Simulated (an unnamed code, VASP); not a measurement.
**Two plane-wave programs on Zn26Se27**

```xyz
53
Lattice="0.0000 8.5976 8.5976 8.5976 0.0000 8.5976 8.5976 8.5976 0.0000" Properties=species:S:1:pos:R:3 pbc="T T T"
Zn    2.8203    5.6866    2.9068
Zn    5.7682    8.6373    2.9036
Zn    2.8218    2.9052    5.6918
Zn    5.7257    5.7328    5.7327
Zn    8.5557    8.6388    5.6888
Zn    5.7682    2.9038    8.6341
Zn    8.5566    5.6875    8.6354
Zn   11.4591    8.5976    8.5990
Zn    0.0367    5.6901    5.6939
Zn    2.8656    8.5933    5.7332
Zn    5.7690   11.4231    5.6907
Zn    2.8656    5.7333    8.5934
Zn    5.7267    8.5944    8.5946
Zn    8.5949   11.4624    8.5832
Zn    5.7697    5.6885   11.4239
Zn    8.5947    8.5808   11.4618
Zn   11.4737   11.4619   11.4620
Zn    0.0424    0.0434    0.0406
Zn    2.8259    2.8236    0.0392
Zn    5.7313    5.7308    0.0026
Zn    2.8247    0.0432    2.8230
Zn    5.7149    2.8648    2.8646
Zn    8.5936    5.7457    2.8643
Zn    5.7314    0.0012    5.7297
Zn    8.5936    2.8638    5.7433
Zn   11.4583    5.7296    5.7278
Se    1.3763    1.4938    1.4883
Se    4.2864    4.2997    1.4307
Se    7.1616    7.1763    1.4310
Se    4.2867    1.4310    4.3002
Se    7.1621    4.2981    4.2971
Se   10.0300    7.1756    4.2975
Se    7.1615    1.4309    7.1733
Se   10.0304    4.2978    7.1718
Se   12.8933    7.1634    7.1634
Se    1.3739    4.2417    4.2482
Se    4.2957    7.1634    4.2952
Se    7.2131   10.0854    4.2444
Se    4.2956    4.2960    7.1634
Se    7.1647    7.1635    7.1631
Se   10.0288   10.0271    7.1544
Se    7.2136    4.2421   10.0815
Se   10.0288    7.1509   10.0275
Se   12.9023   10.0280   10.0278
Se    1.4279    7.1646    7.1646
Se    4.2968   10.0317    7.1626
Se    7.1595   12.8973    7.1557
Se    4.2968    7.1625   10.0325
Se    7.1623   10.0290   10.0301
Se   10.0274   12.8956   10.0297
Se    7.1604    7.1525   12.8979
Se   10.0274   10.0284   12.8944
Se   12.9027   12.8965   12.8965
```

Alike in both runs: functional PBE; k mesh 2 × 2 × 2; occupations gaussian, width 0.01 eV; no spin polarisation.

The unnamed code relaxed the structure, and its values are those at the end. VASP's run is a single point on that final structure, the one shown.

|  | VASP | unnamed code |
| --- | --- | --- |
| version | VASP 6.6.1 | unnamed code |
| potentials or method | VASP PAW PBE potentials, release 64 (Zn, Se) | scalar-relativistic, plane waves, PAW |
| plane-wave cutoff (eV) | 520 | 420 |
| valence electrons in the cell | 474 | 744 |

|  | VASP | unnamed code | unnamed code less VASP |
| --- | --- | --- | --- |
| gap on the k mesh at the Fermi level (eV) | none | none | - |
| rms of the force components (eV/Å) | 0.008 | 0.005 | -0.0021 |

A gap of «none» marks a metal or a gap that the smearing closes. VASP's potentials hold 474 valence electrons a cell and the unnamed code's 744, so a difference there can come from the potentials and not from the codes.

How long it took:

|  | unnamed code | VASP |
| --- | --- | --- |
| wall time | 144 s | not given |
| run on | 8 threads | 1 MPI rank |
| processor | Intel Xeon Platinum 8259CL (Skylake/Cascade Lake) | Intel Xeon 8481C |
| GPUs | none | 1 NVIDIA H100 GPU |
| launch command | `dft run input.yaml --threads 8 --pin off --max-ram 20480MiB --backend cpu --events-out ev --progress --plain --runs-dir out` | `mpirun -np 1 vasp_std > vasp.out` |

Each run was timed once on a host shared with other jobs, which can slow it. The unnamed code's time covers its whole relaxation, of 2 steps. The unnamed code was a development build.
